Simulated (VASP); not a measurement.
# Si5F in VASP: single point with PBE

Aim: the single point of Si5F with PBE.

All numbers are computed with VASP 6.6.1; they aren't measurements. Logs are shortened: lines on timing, memory, paths and dates and some standing lists are left out, and cuts for length are marked.

### 1 The cell of the first run

The cell holds a slab with vacuum, 12 atoms: a = 3.868 Å, b = 3.868 Å, c = 30.642 Å, α = 90.00°, β = 90.00°, γ = 120.00°.

### 2 Single point, PBE

The input, INCAR:

```
SYSTEM = Si5F
  PREC = Accurate
  ENCUT = 520
  EDIFF = 1E-6
  ISMEAR = 0
  SIGMA = 0.03
  LREAL = .False.
  LASPH = .True.
  NELM = 120
  ALGO = Normal
  ISIF = 2
  LWAVE = .False.
  LCHARG = .True.
  LDIPOL = .True.
  IDIPOL = 3
  DIPOL = 0.5 0.5 0.500
  GGA = PE
  LELF = .True.
  LVHAR = .True.
  LVACPOTAV = .True.
  NBANDS = 39
  GGA_COMPAT = .False.
  NELMDL = -8
```

The input, KPOINTS:

```
Automatic mesh
0
Gamma
  12 12 1
  0 0 0
```

The input, POSCAR:

```
Si5F
1.0
    3.8678263048     -0.0000000290      0.0000000000
   -1.9339131273      3.3496358519      0.0000000000
    0.0000000000      0.0000000000     30.6417460000
Si F
10 2
Direct
    0.0000000000      0.0000000000      0.2820948494
    0.6666666667      0.3333333333      0.3068067924
    0.6666666667      0.3333333333      0.3841473209
    0.3333333333      0.6666666667      0.4098921916
    0.3333333333      0.6666666667      0.4871369141
    0.0000000000      0.0000000000      0.5128640775
    0.0000000000      0.0000000000      0.5901083745
    0.6666666667      0.3333333333      0.6158534979
    0.6666666667      0.3333333333      0.6931934133
    0.3333333333      0.6666666667      0.7179054782
    0.3333333333      0.6666666667      0.7707921767
    0.0000000000      0.0000000000      0.2292081949
```

Potentials or basis: VASP PAW PBE potentials, release 64 (Si, F).

Run with:

```bash
$ cat potpaw_PBE.64/Si/POTCAR potpaw_PBE.64/F/POTCAR > POTCAR
$ mpirun -np 1 vasp_std > vasp.out
```

OUTCAR:

```text
SYSTEM = Si5F
   PREC = Accurate
   ENCUT = 520
   EDIFF = 1E-6
   ISMEAR = 0
   LREAL = .False.
   LASPH = .True.
   NELM = 120
   ISIF = 2
   GGA = PE
   NELMDL = -8

 ion  position               nearest neighbor table
   1  0.000  0.000  0.282-  12 1.62   2 2.36   2 2.36   2 2.36
   2  0.667  0.333  0.307-   1 2.36   1 2.36   1 2.36   3 2.37
   3  0.667  0.333  0.384-   4 2.37   4 2.37   4 2.37   2 2.37
   4  0.333  0.667  0.410-   5 2.37   3 2.37   3 2.37   3 2.37
   5  0.333  0.667  0.487-   4 2.37   6 2.37   6 2.37   6 2.37
   6  0.000  0.000  0.513-   7 2.37   5 2.37   5 2.37   5 2.37
   7  0.000  0.000  0.590-   6 2.37   8 2.37   8 2.37   8 2.37
   8  0.667  0.333  0.616-   7 2.37   7 2.37   7 2.37   9 2.37
   9  0.667  0.333  0.693-  10 2.36  10 2.36  10 2.36   8 2.37
  10  0.333  0.667  0.718-  11 1.62   9 2.36   9 2.36   9 2.36
  11  0.333  0.667  0.771-  10 1.62
  12  0.000  0.000  0.229-   1 1.62

  LATTYP: Found a hexagonal cell.
 ALAT       =     3.8678263048
 C/A-ratio  =     7.9222135601

  Lattice vectors:

 A1 = (   3.8678263048,  -0.0000000290,   0.0000000000)
 A2 = (  -1.9339131273,   3.3496358519,   0.0000000000)
 A3 = (   0.0000000000,   0.0000000000,  30.6417460000)

Analysis of symmetry for initial positions (statically):
=====================================================================
 Subroutine PRICEL returns:
 Original cell was already a primitive cell.

 Routine SETGRP: Setting up the symmetry group for a
 hexagonal supercell.

 Subroutine GETGRP returns: Found 12 space group operations
 (whereof  6 operations were pure point group operations)
 out of a pool of 24 trial point group operations.

The static configuration has the point symmetry C_3v.
 The point group associated with its full space group is D_3d.

Analysis of symmetry for dynamics (positions and initial velocities):
=====================================================================
 Subroutine PRICEL returns:
 Original cell was already a primitive cell.

 Routine SETGRP: Setting up the symmetry group for a
 hexagonal supercell.

 Subroutine GETGRP returns: Found 12 space group operations
 (whereof  6 operations were pure point group operations)
 out of a pool of 24 trial point group operations.

The dynamic configuration has the point symmetry C_3v.
 The point group associated with its full space group is D_3d.

 Subroutine INISYM returns: Found 12 space group operations
 (whereof  6 operations are pure point group operations),
 and found     1 'primitive' translations

----------------------------------------------------------------------------------------

                                     Primitive cell

  volume of cell :     396.9886

  direct lattice vectors                    reciprocal lattice vectors
     3.867826305 -0.000000029  0.000000000     0.258543152  0.149269956  0.000000000
    -1.933913127  3.349635852  0.000000000     0.000000002  0.298539916  0.000000000
     0.000000000  0.000000000 30.641746000     0.000000000  0.000000000  0.032635216

  length of vectors
     3.867826305  3.867826305 30.641746000     0.298539916  0.298539916  0.032635216

  position of ions in fractional coordinates (direct lattice)
     0.000000000  0.000000000  0.282094849
     0.666666667  0.333333333  0.306806792
     0.666666667  0.333333333  0.384147321
     0.333333333  0.666666667  0.409892192
     0.333333333  0.666666667  0.487136914
     0.000000000  0.000000000  0.512864077
     0.000000000  0.000000000  0.590108374
     0.666666667  0.333333333  0.615853498
     0.666666667  0.333333333  0.693193413
     0.333333333  0.666666667  0.717905478
     0.333333333  0.666666667  0.770792177
     0.000000000  0.000000000  0.229208195

  ion indices of the primitive-cell ions
   primitive index   ion index
                 1           1
                 2           2
                 3           3
                 4           4
                 5           5
                 6           6
                 7           7
                 8           8
                 9           9
                10          10
                11          11
                12          12

----------------------------------------------------------------------------------------

 KPOINTS: Automatic mesh

Automatic generation of k-mesh.
 Grid dimensions read from file:
 generate k-points for:   12   12    1

 Generating k-lattice:

  Cartesian coordinates                     Fractional coordinates (reciprocal lattice)
     0.021545263  0.012439163  0.000000000     0.083333333  0.000000000  0.000000000
     0.000000000  0.024878326  0.000000000     0.000000000  0.083333333  0.000000000
     0.000000000  0.000000000  0.032635216     0.000000000  0.000000000  1.000000000

  Length of vectors
     0.024878326  0.024878326  0.032635216

  Shift w.r.t. Gamma in fractional coordinates (k-lattice)
     0.000000000  0.000000000  0.000000000

 Subroutine IBZKPT returns following result:
 ===========================================

 Found     19 irreducible k-points:

 Following reciprocal coordinates:
            Coordinates               Weight
  0.000000  0.000000  0.000000      1.000000
  0.083333  0.000000  0.000000      6.000000
  0.166667  0.000000  0.000000      6.000000
  0.250000 -0.000000  0.000000      6.000000
  0.333333  0.000000  0.000000      6.000000
  0.416667  0.000000  0.000000      6.000000
[... 11 lines left out ...]
  0.333333  0.250000  0.000000     12.000000
  0.333333  0.333333  0.000000      2.000000
   k-points           NKPTS =     19   k-points in BZ     NKDIM =     19   number of bands    NBANDS=     39
   number of dos      NEDOS =    301   number of ions     NIONS =     12
   total plane-waves  NPLWV = 216000
   dimension x,y,z NGX =    30 NGY =   30 NGZ =  240
   dimension x,y,z NGXF=    60 NGYF=   60 NGZF=  480
   ions per type =              10   2
   NGX,Y,Z   is equivalent  to a cutoff of  12.89, 12.89, 13.02 a.u.
   NGXF,Y,Z  is equivalent  to a cutoff of  25.79, 25.79, 26.04 a.u.
 SYSTEM =  Si5F
   PREC   = accura    normal or accurate (medium, high low for compatibility)
   ISTART =      0    job   : 0-new  1-cont  2-samecut
   ICHARG =      2    charge: 1-file 2-atom 10-const
   ISPIN  =      1    spin polarized calculation?
   LNONCOLLINEAR =      F non collinear calculations
   LSORBIT =      F    spin-orbit coupling
   LASPH  =      T    aspherical Exc in radial PAW
   ENCUT  =  520.0 eV  38.22 Ry    6.18 a.u.   7.19  7.19 56.97*2*pi/ulx,y,z
   NELM   =    120;   NELMIN=  2; NELMDL= -8     # of ELM steps
   EDIFF  = 0.1E-05   stopping-criterion for ELM
   LREAL  =      F    real-space projection
   EDIFFG = 0.1E-04   stopping-criterion for IOM
   NSW    =      0    number of steps for IOM
   IBRION =     -1    ionic relax: 0-MD 1-quasi-New 2-CG
   NFREE  =      0    steps in history (QN), initial steepest desc. (CG)
   ISIF   =      2    stress and relaxation
   ISYM   =      2    0-nonsym 1-usesym 2-fastsym
   POTIM  = 0.5000    time-step for ionic-motion
   TEBEG  =    0.0;   TEEND  =   0.0 temperature during run
   PSTRESS=    0.0 pullay stress
   NELECT =      54.0000    total number of electrons
   NUPDOWN=      -1.0000    fix difference up-down
   EMIN   =  10.00;   EMAX   =-10.00  energy-range for DOS
   EFERMI =   0.00;   METHOD = LEGACY
   ISMEAR =     0;   SIGMA  =   0.03  broadening in eV -4-tet -1-fermi 0-gaus
   EFERMI_NEDOS =   21; number of points for ismear=-14 and -15
   IALGO  =     38    algorithm
   IMIX   =      4    mixing-type and parameters
     AMIX     =   0.40;   BMIX     =  1.00
     AMIX_MAG =   1.60;   BMIX_MAG =  1.00
  volume/ion in A,a.u.               =      33.08       223.25
  Fermi-wavevector in a.u.,A,eV,Ry     =   0.841938  1.591032  9.644618  0.708859
  Thomas-Fermi vector in A             =   1.956563
   LORBIT       =      0    0 simple, 1 ext, 2 COOP (PROOUT), +10 PAW based schemes
   GGA     = PE    functional components
   LHFCALC =     F    Hartree Fock is set to
   AEXX    =    0.0000 exact exchange contribution
   IVDW    =     0    specifies the selected vdW correction
   LEPSILON=     F    determine dielectric tensor
   LRPA    =     F    only Hartree local field effects (RPA)
 non-spin polarized calculation
 Gauss-broadening in eV      SIGMA  =   0.03
  energy-cutoff  :      520.00
  volume of cell :      396.99
 maximum number of plane-waves:     10767
 NGX is ok and might be reduce to    30
   NGX = 15   NGY = 15   NGZ =113

 number of electron      53.9999999 magnetization

 dipolmoment           0.000000      0.000000     -0.000127 electrons x Angstroem

 Free energy of the ion-electron system (eV)
  ---------------------------------------------------
  ext. energy  EPLUGINS =         0.00000000
  ---------------------------------------------------
  free energy    TOTEN  =       -64.77867783 eV

  energy without entropy =      -64.77867783  energy(sigma->0) =      -64.77867783

 E-fermi :   0.2049     XC(G=0):  -5.6099

 val. band max:        0.0197921786   @ k =   0.0000   0.0000   0.0000
 cond. band min:       0.8164042511   @ k =   0.4167   0.0000   0.0000
 fundamental gap:      0.7966120725
 Fermi energy:         0.2049496926

 k-point     1 :       0.0000    0.0000    0.0000
  band No.  band energies     occupation
      1     -24.4132      2.00000
      2     -24.4114      2.00000
      3     -11.7107      2.00000
      4     -11.3692      2.00000
      5     -10.8454      2.00000
      6     -10.2419      2.00000
[... 31 lines left out ...]
     38       3.3945      0.00000
     39       3.3945      0.00000
[... 754 lines left out ...]
     38       5.8998      0.00000
     39       5.9000      0.00000

------------------------ aborting loop because EDIFF is reached ----------------------------------------

  FORCE on cell =-STRESS in cart. coord.  units (eV):
  Direction    XX          YY          ZZ          XY          YZ          ZX
  --------------------------------------------------------------------------------------
  -------------------------------------------------------------------------------------
  Total        0.6508182      0.6508182      0.5082485     -0.0000000      0.0000000     -0.0000000
  in kB        2.6265896      2.6265896      2.0512029     -0.0000000      0.0000000     -0.0000000
  external PRESSURE =       2.4347941 kB  Pullay stress =       0.0000000 kB

 VOLUME and BASIS-vectors are now :
 -----------------------------------------------------------------------------
  energy-cutoff  :      520.00
  volume of cell :      396.99
      direct lattice vectors                 reciprocal lattice vectors
     3.867826305 -0.000000029  0.000000000     0.258543152  0.149269956  0.000000000
    -1.933913127  3.349635852  0.000000000     0.000000002  0.298539916  0.000000000
     0.000000000  0.000000000 30.641746000     0.000000000  0.000000000  0.032635216

 POSITION                                       TOTAL-FORCE (eV/Angst)
 -----------------------------------------------------------------------------------
      0.00000      0.00000      8.64388        -0.000000      0.000000      0.210201
      1.93391      1.11655      9.40110        -0.000000     -0.000000      0.001106
      1.93391      1.11655     11.77094        -0.000000      0.000000      0.000785
      0.00000      2.23309     12.55981         0.000000     -0.000000      0.001502
      0.00000      2.23309     14.92673        -0.000000      0.000000     -0.002053
      0.00000      0.00000     15.71505         0.000000     -0.000000      0.002053
      0.00000      0.00000     18.08195        -0.000000      0.000000     -0.001502
      1.93391      1.11655     18.87083         0.000000     -0.000000     -0.000785
      1.93391      1.11655     21.24066         0.000000      0.000000     -0.001106
      0.00000      2.23309     21.99788         0.000000     -0.000000     -0.210201
      0.00000      2.23309     23.61842         0.000000      0.000000      0.209417
      0.00000      0.00000      7.02334        -0.000000     -0.000000     -0.209417
 -----------------------------------------------------------------------------------
    total drift:                                0.000000     -0.000000     -0.006239

  FREE ENERGIE OF THE ION-ELECTRON SYSTEM (eV)
  ---------------------------------------------------
  free  energy   TOTEN  =       -64.7786778346 eV

  energy  without entropy=      -64.7786778346  energy(sigma->0) =      -64.77867783

 vacuum level on the upper side and lower side of the slab         6.646         6.648
```

Run time: 14 min. Hardware: 1 thread of Oxide Virtual Turin-like, shared host; peak memory 0.6 GiB.

What came out:

```yaml
Free_energy: -64.7787 eV
Largest_force: 0.210 eV/Å
Band_gap_on_the_k_mesh: 0.80 eV (least direct gap 1.42 eV)
```

Forces in eV/Å, atoms in the order of the input:
```
Si   0.000  0.000  0.210
Si   0.000  0.000  0.001
Si   0.000  0.000  0.001
Si   0.000  0.000  0.002
Si   0.000  0.000 -0.002
Si   0.000  0.000  0.002
Si   0.000  0.000 -0.002
Si   0.000  0.000 -0.001
Si   0.000  0.000 -0.001
Si   0.000  0.000 -0.210
F    0.000  0.000  0.209
F    0.000  0.000 -0.209
```

Levels at points of the mesh, in eV from the valence-band top:
| k point | band 25 | band 26 | band 27 | band 28 | band 29 | band 30 |
| --- | --- | --- | --- | --- | --- | --- |
| (0.00, 0.00, 0.00) | -0.16 | 0.00 | 0.00 | 1.42 | 1.56 | 1.68 |
| (0.50, 0.00, 0.00) | -1.68 | -1.38 | -1.18 | 0.80 | 1.11 | 1.28 |
